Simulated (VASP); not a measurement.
# ErH (P6_3/mmc) in VASP: notebook

Runs on ErH. Level: PBE. Tasks: relaxation of cell and atoms, single point.

Everything below comes from runs of VASP 6.6.1. Logs are shortened: lines on timing, memory, paths and dates and some standing lists are left out, and cuts for length are marked.

**1. The cell of the first run**

Symmetry: P6_3/mmc, No. 194, hexagonal system. Conventional cell: a = 3.570 Å, b = 3.570 Å, c = 4.730 Å, α = 90.00°, β = 90.00°, γ = 120.00°. Within 3.2 Å of Er (site symmetry -6m2) lie 6 H at 2.38 Å and 6 Er at 3.14 Å. Within 3.1 Å of H (site symmetry -3m) lie 2 H at 2.36 Å and 6 Er at 2.38 Å.

The cell was generated, and may not be a known phase.

**2. Relaxation of cell and atoms, PBE**

Input file INCAR:

```
PREC = Accurate
ENCUT = 690
EDIFF = 1E-7
ISMEAR = 0
SIGMA = 0.1
LREAL = F
LASPH = T
NELM = 300
ALGO = All
ISIF = 3
LWAVE = F
LCHARG = F
GGA = PE
IBRION = 2
NSW = 90
EDIFFG = -0.04
GGA_COMPAT = F
NELMIN = 4
LMAXMIX = 6
ISEARCH = 1
KPAR = 4
```

Input file KPOINTS:

```
Automatic mesh
0
Gamma
  6 6 4
```

Input file POSCAR:

```
ErH
1.0
    3.5704575400      0.0000000000      0.0000000000
   -1.7852287700      3.0921069300      0.0000000000
    0.0000000000      0.0000000000      4.7299226000
Er H
2 2
Direct
    0.3333333300      0.6666666700      0.2500000000
    0.6666666700      0.3333333300      0.7500000000
    0.0000000000      0.0000000000      0.0000000000
    0.0000000000      0.0000000000      0.5000000000
```

Potentials or basis: VASP PAW PBE potentials, release 64 (Er, H).

Launch:

```
> cat potpaw_PBE.64/Er/POTCAR potpaw_PBE.64/H/POTCAR > POTCAR
> mpirun -np 4 vasp_std > vasp.out
```

OUTCAR:

```text
PREC = Accurate
   ENCUT = 690
   EDIFF = 1E-7
   ISMEAR = 0
   LREAL = F
   LASPH = T
   NELM = 300
   ISIF = 3
   GGA = PE
   IBRION = 2
   NSW = 90
   EDIFFG = -0.04
   NELMIN = 4

 ion  position               nearest neighbor table
   1  0.333  0.667  0.250-   2 3.14   2 3.14   2 3.14   2 3.14   2 3.14   2 3.14
   2  0.667  0.333  0.750-   1 3.14   1 3.14   1 3.14   1 3.14   1 3.14   1 3.14
   3  0.000  0.000  0.000-
   4  0.000  0.000  0.500-

  LATTYP: Found a hexagonal cell.
 ALAT       =     3.5704575400
 C/A-ratio  =     1.3247385096

  Lattice vectors:

 A1 = (   3.5704575400,   0.0000000000,   0.0000000000)
 A2 = (  -1.7852287700,   3.0921069300,   0.0000000000)
 A3 = (   0.0000000000,   0.0000000000,   4.7299226000)

Analysis of symmetry for initial positions (statically):
=====================================================================
 Subroutine PRICEL returns:
 Original cell was already a primitive cell.

 Routine SETGRP: Setting up the symmetry group for a
 hexagonal supercell.

 Subroutine GETGRP returns: Found 24 space group operations
 (whereof 12 operations were pure point group operations)
 out of a pool of 24 trial point group operations.

The static configuration has the point symmetry D_3d.
 The point group associated with its full space group is D_6h.

Analysis of symmetry for dynamics (positions and initial velocities):
=====================================================================
 Subroutine PRICEL returns:
 Original cell was already a primitive cell.

 Routine SETGRP: Setting up the symmetry group for a
 hexagonal supercell.

 Subroutine GETGRP returns: Found 24 space group operations
 (whereof 12 operations were pure point group operations)
 out of a pool of 24 trial point group operations.

The dynamic configuration has the point symmetry D_3d.
 The point group associated with its full space group is D_6h.

 Subroutine INISYM returns: Found 24 space group operations
 (whereof 12 operations are pure point group operations),
 and found     1 'primitive' translations

----------------------------------------------------------------------------------------

                                     Primitive cell

  volume of cell :      52.2195

  direct lattice vectors                    reciprocal lattice vectors
     3.570457540  0.000000000  0.000000000     0.280076150  0.161702040  0.000000000
    -1.785228770  3.092106930  0.000000000     0.000000000  0.323404081  0.000000000
     0.000000000  0.000000000  4.729922600     0.000000000  0.000000000  0.211419950

  length of vectors
     3.570457540  3.570457538  4.729922600     0.323404081  0.323404081  0.211419950

  position of ions in fractional coordinates (direct lattice)
     0.333333330  0.666666670  0.250000000
     0.666666670  0.333333330  0.750000000
     0.000000000  0.000000000  0.000000000
     0.000000000  0.000000000  0.500000000

  ion indices of the primitive-cell ions
   primitive index   ion index
                 1           1
                 2           2
                 3           3
                 4           4

----------------------------------------------------------------------------------------

 KPOINTS: Automatic mesh

Automatic generation of k-mesh.
 Grid dimensions read from file:
 generate k-points for:    6    6    4

 Generating k-lattice:

  Cartesian coordinates                     Fractional coordinates (reciprocal lattice)
     0.046679358  0.026950340  0.000000000     0.166666667  0.000000000  0.000000000
     0.000000000  0.053900680  0.000000000     0.000000000  0.166666667  0.000000000
     0.000000000  0.000000000  0.052854988     0.000000000  0.000000000  0.250000000

  Length of vectors
     0.053900680  0.053900680  0.052854988

  Shift w.r.t. Gamma in fractional coordinates (k-lattice)
     0.000000000  0.000000000  0.000000000

 Subroutine IBZKPT returns following result:
 ===========================================

 Found     21 irreducible k-points:

 Following reciprocal coordinates:
            Coordinates               Weight
  0.000000  0.000000  0.000000      1.000000
  0.166667  0.000000  0.000000      6.000000
  0.333333  0.000000  0.000000      6.000000
  0.500000 -0.000000  0.000000      3.000000
  0.166667  0.166667  0.000000      6.000000
  0.333333  0.166667  0.000000     12.000000
[... 13 lines left out ...]
  0.333333  0.166667  0.500000     12.000000
  0.333333  0.333333  0.500000      2.000000
   k-points           NKPTS =     21   k-points in BZ     NKDIM =     21   number of bands    NBANDS=     27
   number of dos      NEDOS =    301   number of ions     NIONS =      4
   total plane-waves  NPLWV =  43008
   dimension x,y,z NGX =    32 NGY =   32 NGZ =   42
   dimension x,y,z NGXF=    64 NGYF=   64 NGZF=   84
   ions per type =               2   2
   NGX,Y,Z   is equivalent  to a cutoff of  14.90, 14.90, 14.76 a.u.
   NGXF,Y,Z  is equivalent  to a cutoff of  29.80, 29.80, 29.52 a.u.
 SYSTEM =  unknown system
   PREC   = accura    normal or accurate (medium, high low for compatibility)
   ISTART =      0    job   : 0-new  1-cont  2-samecut
   ICHARG =      2    charge: 1-file 2-atom 10-const
   ISPIN  =      1    spin polarized calculation?
   LNONCOLLINEAR =      F non collinear calculations
   LSORBIT =      F    spin-orbit coupling
   LASPH  =      T    aspherical Exc in radial PAW
   ENCUT  =  690.0 eV  50.71 Ry    7.12 a.u.   7.65  7.65 10.13*2*pi/ulx,y,z
   NELM   =    300;   NELMIN=  4; NELMDL= -5     # of ELM steps
   EDIFF  = 0.1E-06   stopping-criterion for ELM
   LREAL  =      F    real-space projection
   EDIFFG = -.4E-01   stopping-criterion for IOM
   NSW    =     90    number of steps for IOM
   IBRION =      2    ionic relax: 0-MD 1-quasi-New 2-CG
   NFREE  =      1    steps in history (QN), initial steepest desc. (CG)
   ISIF   =      3    stress and relaxation
   ISYM   =      2    0-nonsym 1-usesym 2-fastsym
   POTIM  = 0.5000    time-step for ionic-motion
   TEBEG  =    0.0;   TEEND  =   0.0 temperature during run
   PSTRESS=    0.0 pullay stress
   NELECT =      46.0000    total number of electrons
   NUPDOWN=      -1.0000    fix difference up-down
   EMIN   =  10.00;   EMAX   =-10.00  energy-range for DOS
   EFERMI =   0.00;   METHOD = LEGACY
   ISMEAR =     0;   SIGMA  =   0.10  broadening in eV -4-tet -1-fermi 0-gaus
   EFERMI_NEDOS =   21; number of points for ismear=-14 and -15
   IALGO  =     58    algorithm
   IMIX   =      4    mixing-type and parameters
     AMIX     =   0.40;   BMIX     =  1.00
     AMIX_MAG =   1.60;   BMIX_MAG =  1.00
  volume/ion in A,a.u.               =      13.05        88.10
  Fermi-wavevector in a.u.,A,eV,Ry     =   1.569339  2.965620 33.508747  2.462823
  Thomas-Fermi vector in A             =   2.671236
   LORBIT       =      0    0 simple, 1 ext, 2 COOP (PROOUT), +10 PAW based schemes
   GGA     = PE    functional components
   LHFCALC =     F    Hartree Fock is set to
   AEXX    =    0.0000 exact exchange contribution
   IVDW    =     0    specifies the selected vdW correction
   LEPSILON=     F    determine dielectric tensor
   LRPA    =     F    only Hartree local field effects (RPA)
 conjugate gradient relaxation of ions
 non-spin polarized calculation
 Gauss-broadening in eV      SIGMA  =   0.10
  energy-cutoff  :      690.00
  volume of cell :       52.22
 maximum number of plane-waves:      2211
 NGX is ok and might be reduce to    32

--------------------------------------- Ionic step        1  -------------------------------------------

 number of electron      46.0000002 magnetization

 Free energy of the ion-electron system (eV)
  ---------------------------------------------------
  ext. energy  EPLUGINS =         0.00000000
  ---------------------------------------------------
  free energy    TOTEN  =       -15.72707455 eV

  energy without entropy =      -15.49531103  energy(sigma->0) =      -15.61119279

------------------------ aborting loop because EDIFF is reached ----------------------------------------

  FORCE on cell =-STRESS in cart. coord.  units (eV):
  Direction    XX          YY          ZZ          XY          YZ          ZX
  --------------------------------------------------------------------------------------
  -------------------------------------------------------------------------------------
  Total        1.3695109      1.3695109      4.8963826     -0.0000000      0.0000000      0.0000000
  in kB       42.0188004     42.0188003    150.2289114     -0.0000000      0.0000000      0.0000000
  external PRESSURE =      78.0888374 kB  Pullay stress =       0.0000000 kB
[... 23 lines left out ...]
  energy  without entropy=      -15.4953110949  energy(sigma->0) =      -15.61119282

--------------------------------------- Ionic step        2  -------------------------------------------

 number of electron      45.9999997 magnetization

 E-fermi :   3.0523     XC(G=0): -10.9822

 val. band max:        3.0410399999   @ k =   0.1667   0.0000   0.2500
 cond. band min:       3.0666214307   @ k =   0.1667   0.1667   0.0000
 fundamental gap:      0.0255814308
 Fermi energy:         3.0523256629

 k-point     1 :       0.0000    0.0000    0.0000
  band No.  band energies     occupation
      1     -45.0095      2.00000
      2     -44.8800      2.00000
      3     -20.0410      2.00000
      4     -19.2440      2.00000
      5     -19.2440      2.00000
      6     -18.9975      2.00000
[... 806 lines left out ...]
  energy  without entropy=      -15.8532941814  energy(sigma->0) =      -15.97940349

--------------------------------------- Ionic step        7  -------------------------------------------

 number of electron      46.0000019 magnetization

 Free energy of the ion-electron system (eV)
  ---------------------------------------------------
  ext. energy  EPLUGINS =         0.00000000
  ---------------------------------------------------
  free energy    TOTEN  =       -16.10555958 eV

  energy without entropy =      -15.85299582  energy(sigma->0) =      -15.97927770

 E-fermi :   2.8894     XC(G=0): -10.6848

 val. band max:        2.8794005251   @ k =   0.3333   0.0000   0.0000
 cond. band min:       2.9130066613   @ k =   0.1667   0.0000   0.0000
 fundamental gap:      0.0336061361
 Fermi energy:         2.8894315919

 k-point     1 :       0.0000    0.0000    0.0000
  band No.  band energies     occupation
      1     -45.2122      2.00000
      2     -45.1461      2.00000
      3     -20.0840      2.00000
      4     -19.3831      2.00000
      5     -19.3831      2.00000
      6     -19.2638      2.00000
[... 650 lines left out ...]
  FREE ENERGIE OF THE ION-ELECTRON SYSTEM (eV)
  ---------------------------------------------------
  free  energy   TOTEN  =       -16.1055595790 eV

  energy  without entropy=      -15.8529951937  energy(sigma->0) =      -15.97927739

 reached required accuracy - stopping structural energy minimisation
```

Wall time 18 min (4 MPI ranks of Intel Xeon Platinum 8259CL at 2.50GHz (Skylake/Cascade Lake), shared host); peak memory 0.27 GiB.

What came out:

```
Free energy                           : -16.1056 eV
Relaxed volume                        : 15.16 Å³/atom
Relaxed cell                          : a = 3.553 Å, b = 3.553 Å, c = 5.548 Å, α = 90.00°, β = 90.00°, γ = 120.00°
Space group after relaxing (to 0.1 Å) : P6_3/mmc (No. 194)
Energy gained by relaxing             : 94.6 meV/atom
Ionic steps                           : 7
Pressure after relaxing               : -0.3 GPa
Band gap on the k mesh                : zero (bands 23 and 24 overlap by 0.02 eV)
```

Step by step:
```tsv
step	energy change (eV)	largest force (eV/Å)	pressure (GPa)	volume (Å³)
1	0.0000	0.0000	7.81	52.22
2	-0.2387	0.0000	2.39	57.15
3	-0.3109	0.0000	-1.14	61.78
4	-0.3118	0.0000	-1.56	62.46
5	-0.3564	0.0000	-1.03	61.71
6	-0.3784	0.0000	-0.26	60.59
7	-0.3785	0.0000	-0.26	60.65
```

Final structure:
```
CELL_PARAMETERS angstrom
3.55298 0.00000 0.00000
-1.77649 3.07697 0.00000
0.00000 0.00000 5.54760
ATOMIC_POSITIONS crystal
Er 0.33333 0.66667 0.25000
Er 0.66667 0.33333 0.75000
H 0.00000 0.00000 0.00000
H 0.00000 0.00000 0.50000
```

Caveat: the volume moved by over 15 % at a fixed basis, so the end points are rough; spin-orbit coupling is left out, which moves the levels of the heavy elements; semilocal functionals describe open f shells poorly, which spoils levels, moments and volumes. Spin polarisation is off, so any magnetic state and its effect on volume and gap are missing.

(Part 1 of 3 ends here.)

The gap in the log of VASP goes by the Fermi energy; the results here count the filled bands.